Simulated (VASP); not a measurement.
CsPbCl3: dielectric tensor with PBEsol

Crystal: CsPbCl3.

```
CELL_PARAMETERS angstrom
5.60500 0.00000 0.00000
0.00000 5.60500 0.00000
0.00000 0.00000 5.60500
ATOMIC_POSITIONS crystal
Pb 0.50000 0.50000 0.50000
Cs 0.00000 0.00000 0.00000
Cl 0.50000 0.00000 0.50000
Cl 0.00000 0.50000 0.50000
Cl 0.50000 0.50000 0.00000
```

```json
{"Program": "VASP 6.6.1", "Task": "dielectric tensor", "Functional": "PBEsol", "Potentials or basis": "VASP PAW PBE potentials, release 64 (Pb_d, Cs_sv, Cl)", "Cutoff": "520 eV", "k mesh": "4 × 4 × 4", "Occupations": "gaussian, width 0.01 eV", "Spin": "no spin polarisation", "Dipole correction": "no", "Further INCAR settings": "ALGO = Normal; EDIFF = 1e-08"}
```

The band gap on the k mesh is 1.80 eV. The electronic dielectric tensor (diagonal) is 4.87 and the born charges (mean of the diagonal) is Pb +4.03; Cs +1.44; Cl -1.82 e.

Levels at points of the mesh, in eV from the valence-band top:
| k point | band 19 | band 20 | band 21 | band 22 | band 23 | band 24 | band 25 | band 26 |
| --- | --- | --- | --- | --- | --- | --- | --- | --- |
| (0.00, 0.00, 0.00) | -2.64 | -2.53 | -2.53 | -2.53 | 3.20 | 4.20 | 4.20 | 5.10 |
| (0.50, 0.00, 0.00) | -2.74 | -2.64 | -2.64 | -1.69 | 2.92 | 4.59 | 5.13 | 5.26 |
| (0.50, 0.50, 0.00) | -2.83 | -2.76 | -2.21 | -0.82 | 2.41 | 2.41 | 4.84 | 5.31 |
| (0.50, 0.50, 0.50) | -2.20 | -2.20 | -2.20 | 0.00 | 1.80 | 1.80 | 1.80 | 4.98 |

Electronic dielectric tensor:
```
4.87 0.00 0.00
0.00 4.87 0.00
0.00 0.00 4.87
```

Born effective charge tensors (e):
atom 1, Pb
```
4.03 0.00 0.00
0.00 4.03 0.00
0.00 0.00 4.03
```
atom 2, Cs
```
1.44 0.00 0.00
0.00 1.44 0.00
0.00 0.00 1.44
```
atom 3, Cl
```
-0.48  0.00  0.00
 0.00 -4.52  0.00
 0.00  0.00 -0.48
```
atom 4, Cl
```
-4.52  0.00  0.00
 0.00 -0.48  0.00
 0.00  0.00 -0.48
```
atom 5, Cl
```
-0.48  0.00  0.00
 0.00 -0.48  0.00
 0.00  0.00 -4.52
```

Run time: 17 min on 1 thread of Intel(R) Xeon(R) Platinum 8488C (Sapphire Rapids), on a shared host, peak memory 0.46 GiB.

Caveat: spin-orbit coupling is left out, which moves the levels of the heavy elements. A k mesh can miss the band edges.
